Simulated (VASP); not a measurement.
# WS2 (P6_3/mmc) in VASP: notebook, part 2 of 2

VASP 6.6.1. The steps go on from the part before.

## (4) Relaxation of cell and atoms, PBE

This run uses another cell than the first one, of 21.79 Å³/atom.

INCAR reads:

```
SYSTEM = WS2
PREC = Accurate ; ENCUT = 600
EDIFF = 1E-7 ; ISMEAR = 0
SIGMA = 0.01 ; LREAL = .FALSE.
LASPH = .TRUE. ; NELM = 60
ALGO = Normal ; ISIF = 3
LWAVE = .FALSE. ; LCHARG = .FALSE.
GGA = PE ; IBRION = 2
NSW = 80 ; EDIFFG = -0.001
```

KPOINTS reads:

```
Automatic mesh
0
G
  12 12 2
  0 0 0
```

POSCAR reads:

```
WS2
1.0
    3.1877212159      0.0000000000      0.0000000000
   -1.5938606080      2.7606475532      0.0000000000
    0.0000000000      0.0000000000     14.8563314393
W S
2 4
Direct
    0.3333333333      0.6666666667      0.2500000000
    0.6666666667      0.3333333333      0.7500000000
    0.3333333333      0.6666666667      0.6442469460
    0.6666666667      0.3333333333      0.1442469460
    0.3333333333      0.6666666667      0.8557530540
    0.6666666667      0.3333333333      0.3557530540
```

Potentials or basis: VASP PAW PBE potentials, release 64 (W_sv, S).

Started as:

```sh
> cat potpaw_PBE.64/W_sv/POTCAR potpaw_PBE.64/S/POTCAR > POTCAR
> mpirun -np 1 vasp_std > vasp.out
```

OUTCAR:

```text
SYSTEM = WS2
   PREC = Accurate
   ENCUT = 600
   EDIFF = 1E-7
   ISMEAR = 0
   LREAL = .FALSE.
   LASPH = .TRUE.
   NELM = 60
   ISIF = 3
   GGA = PE
   IBRION = 2
   NSW = 80
   EDIFFG = -0.001

 ion  position               nearest neighbor table
   1  0.333  0.667  0.250-   4 2.42   6 2.42   4 2.42   6 2.42   4 2.42   6 2.42
   2  0.667  0.333  0.750-   3 2.42   5 2.42   3 2.42   5 2.42   3 2.42   5 2.42
   3  0.333  0.667  0.644-   2 2.42   2 2.42   2 2.42
   4  0.667  0.333  0.144-   1 2.42   1 2.42   1 2.42
   5  0.333  0.667  0.856-   2 2.42   2 2.42   2 2.42
   6  0.667  0.333  0.356-   1 2.42   1 2.42   1 2.42

  LATTYP: Found a hexagonal cell.
 ALAT       =     3.1877212159
 C/A-ratio  =     4.6604864206

  Lattice vectors:

 A1 = (   3.1877212159,   0.0000000000,   0.0000000000)
 A2 = (  -1.5938606080,   2.7606475532,   0.0000000000)
 A3 = (   0.0000000000,   0.0000000000,  14.8563314393)

Analysis of symmetry for initial positions (statically):
=====================================================================
 Subroutine PRICEL returns:
 Original cell was already a primitive cell.

 Routine SETGRP: Setting up the symmetry group for a
 hexagonal supercell.

 Subroutine GETGRP returns: Found 24 space group operations
 (whereof 12 operations were pure point group operations)
 out of a pool of 24 trial point group operations.

The static configuration has the point symmetry D_3d.
 The point group associated with its full space group is D_6h.

Analysis of symmetry for dynamics (positions and initial velocities):
=====================================================================
 Subroutine PRICEL returns:
 Original cell was already a primitive cell.

 Routine SETGRP: Setting up the symmetry group for a
 hexagonal supercell.

[... 146 lines left out ...]
 Gauss-broadening in eV      SIGMA  =   0.01
  energy-cutoff  :      600.00
  volume of cell :      130.74
 maximum number of plane-waves:      4393
 NGX is ok and might be reduce to    28
   NGX = 13   NGY = 13   NGZ = 59

--------------------------------------- Ionic step        1  -------------------------------------------

 number of electron      51.9999999 magnetization

 Free energy of the ion-electron system (eV)
  ---------------------------------------------------
  ext. energy  EPLUGINS =         0.00000000
  ---------------------------------------------------
  free energy    TOTEN  =       -47.36563259 eV

  energy without entropy =      -47.36563259  energy(sigma->0) =      -47.36563259

------------------------ aborting loop because EDIFF is reached ----------------------------------------

  FORCE on cell =-STRESS in cart. coord.  units (eV):
  Direction    XX          YY          ZZ          XY          YZ          ZX
  --------------------------------------------------------------------------------------
  -------------------------------------------------------------------------------------
  Total        0.0033465      0.0033465     -0.0030068     -0.0000000      0.0000000      0.0000000
  in kB        0.0410114      0.0410114     -0.0368484     -0.0000000      0.0000000      0.0000000
  external PRESSURE =       0.0150582 kB  Pullay stress =       0.0000000 kB
[... 101 lines left out ...]
  FREE ENERGIE OF THE ION-ELECTRON SYSTEM (eV)
  ---------------------------------------------------
  free  energy   TOTEN  =       -47.3656328916 eV

  energy  without entropy=      -47.3656328916  energy(sigma->0) =      -47.36563289

[... ionic steps 4 to 24 ...]

--------------------------------------- Ionic step       25  -------------------------------------------

 number of electron      51.9999999 magnetization

------------------------ aborting loop because EDIFF is reached ----------------------------------------
[... 75 lines left out ...]
--------------------------------------- Ionic step       27  -------------------------------------------

 number of electron      51.9999999 magnetization

 Free energy of the ion-electron system (eV)
  ---------------------------------------------------
  ext. energy  EPLUGINS =         0.00000000
  ---------------------------------------------------
  free energy    TOTEN  =       -47.36570477 eV

  energy without entropy =      -47.36570477  energy(sigma->0) =      -47.36570477

 E-fermi :   4.9668     XC(G=0):  -9.5607

 val. band max:        4.7892671131   @ k =   0.0000   0.0000   0.0000
 cond. band min:       6.4160769010   @ k =   0.3333   0.3333   0.0000
 fundamental gap:      1.6268097878
 Fermi energy:         4.9668037634

 k-point     1 :       0.0000    0.0000    0.0000
  band No.  band energies     occupation
      1     -69.4386      2.00000
      2     -69.4386      2.00000
      3     -33.6665      2.00000
      4     -33.6665      2.00000
      5     -33.5226      2.00000
      6     -33.5226      2.00000
[... 805 lines left out ...]
     30       7.1772      0.00000
     31       8.2573      0.00000

 [... further k-points ...]
[... 5 lines left out ...]
  --------------------------------------------------------------------------------------
  -------------------------------------------------------------------------------------
  Total       -0.0040761     -0.0040761     -0.0017582      0.0000000     -0.0000000      0.0000000
  in kB       -0.0503661     -0.0503661     -0.0217256      0.0000000     -0.0000000      0.0000000
  external PRESSURE =      -0.0408193 kB  Pullay stress =       0.0000000 kB
[... 21 lines left out ...]
  FREE ENERGIE OF THE ION-ELECTRON SYSTEM (eV)
  ---------------------------------------------------
  free  energy   TOTEN  =       -47.3657047664 eV

  energy  without entropy=      -47.3657047664  energy(sigma->0) =      -47.36570477

 reached required accuracy - stopping structural energy minimisation
```

CONTCAR:

```text
WS2
   1.00000000000000
     3.1878554595713924    0.0000000000000021    0.0000000000000000
    -1.5939277298356966    2.7607638116297291   -0.0000000000000000
     0.0000000000000000   -0.0000000000000000   14.7330222893439249
  W               S
     2     4
Direct
     0.3333333332999970    0.6666666667000030    0.2500000000000000
     0.6666666667000030    0.3333333332999970    0.7500000000000000
     0.3333333332999970    0.6666666667000030    0.6433584261518328
     0.6666666667000030    0.3333333332999970    0.1433584261518333
     0.3333333332999970    0.6666666667000030    0.8566415738481672
     0.6666666667000030    0.3333333332999970    0.3566415738481666

  0.00000000E+00  0.00000000E+00  0.00000000E+00
  0.00000000E+00  0.00000000E+00  0.00000000E+00
  0.00000000E+00  0.00000000E+00  0.00000000E+00
  0.00000000E+00  0.00000000E+00  0.00000000E+00
  0.00000000E+00  0.00000000E+00  0.00000000E+00
  0.00000000E+00  0.00000000E+00  0.00000000E+00
```

It took 64 min on 1 thread of Oxide Virtual Turin-like, shared host; peak memory 0.37 GiB.

Results:

| Quantity | Value |
| --- | --- |
| Free energy | -47.3657 eV |
| Relaxed volume | 21.61 Å³/atom |
| Relaxed cell | a = 3.188 Å, b = 3.188 Å, c = 14.733 Å, α = 90.00°, β = 90.00°, γ = 120.00° |
| Space group after relaxing (to 0.1 Å) | P6_3/mmc (No. 194) |
| Energy gained by relaxing | 0.0 meV/atom |
| Ionic steps | 27 |
| Pressure after relaxing | 0.0 GPa |
| Band gap on the k mesh | 1.63 eV (least direct gap 1.80 eV) |

Final structure:
```
CELL_PARAMETERS angstrom
3.18786 0.00000 0.00000
-1.59393 2.76076 0.00000
0.00000 0.00000 14.73302
ATOMIC_POSITIONS crystal
W 0.33333 0.66667 0.25000
W 0.66667 0.33333 0.75000
S 0.33333 0.66667 0.64336
S 0.66667 0.33333 0.14336
S 0.33333 0.66667 0.85664
S 0.66667 0.33333 0.35664
```

Levels at points of the mesh, in eV from the valence-band top:
```csv
k point,band 22,band 23,band 24,band 25,band 26,band 27,band 28,band 29,band 30,band 31
"(0.00, 0.00, 0.00)",-1.80,-1.80,-1.80,-0.44,0.00,2.68,2.68,2.68,2.68,2.83
"(0.50, 0.00, 0.00)",-2.32,-1.47,-1.46,-1.12,-1.10,2.65,2.65,3.06,3.12,3.72
"(0.00, 0.00, 0.50)",-1.80,-1.80,-1.80,-0.19,-0.19,2.68,2.68,2.68,2.68,2.83
"(0.50, 0.00, 0.50)",-2.33,-1.46,-1.46,-1.11,-1.11,2.65,2.65,3.09,3.09,3.84
```

Caveat: spin-orbit coupling is left out, which moves the levels of the heavy elements; this functional lacks dispersion, which binds the layers, so the pressure and a relaxed spacing across them are unreliable. A k mesh can miss the band edges.

## (5) Overview

```tsv
task	cell	smearing	gap on the mesh (eV)	pressure (GPa)	relaxed volume (Å³/atom)
relaxation of shape and atoms at fixed volume	relaxed from a = 3.219, b = 3.219, c = 15.003 Å, angles 90.0, 90.0, 120.0°, 6 atoms, atomic positions A	gaussian 0.02 eV	1.67	-0.1	22.44
relaxation of shape and atoms at fixed volume	relaxed from a = 3.218, b = 3.218, c = 15.457 Å, angles 90.0, 90.0, 120.0°, 6 atoms, atomic positions B	gaussian 0.02 eV	1.71	-0.1	23.10
relaxation of cell and atoms	relaxed from a = 3.188, b = 3.188, c = 14.856 Å, angles 90.0, 90.0, 120.0°, 6 atoms, atomic positions A	gaussian 0.01 eV	1.63	0.0	21.61
```

Alike in all rows: level PBE; potentials or basis VASP PAW PBE potentials, release 64 (W_sv, S); no spin polarisation; k mesh 12 × 12 × 2; cutoff (eV) 600.

Caveats: spin-orbit coupling is left out, which moves the levels of the heavy elements; this functional lacks dispersion, which binds the layers, so the pressure and a relaxed spacing across them are unreliable.

Absolute energies hang on the potentials; compare differences alone.
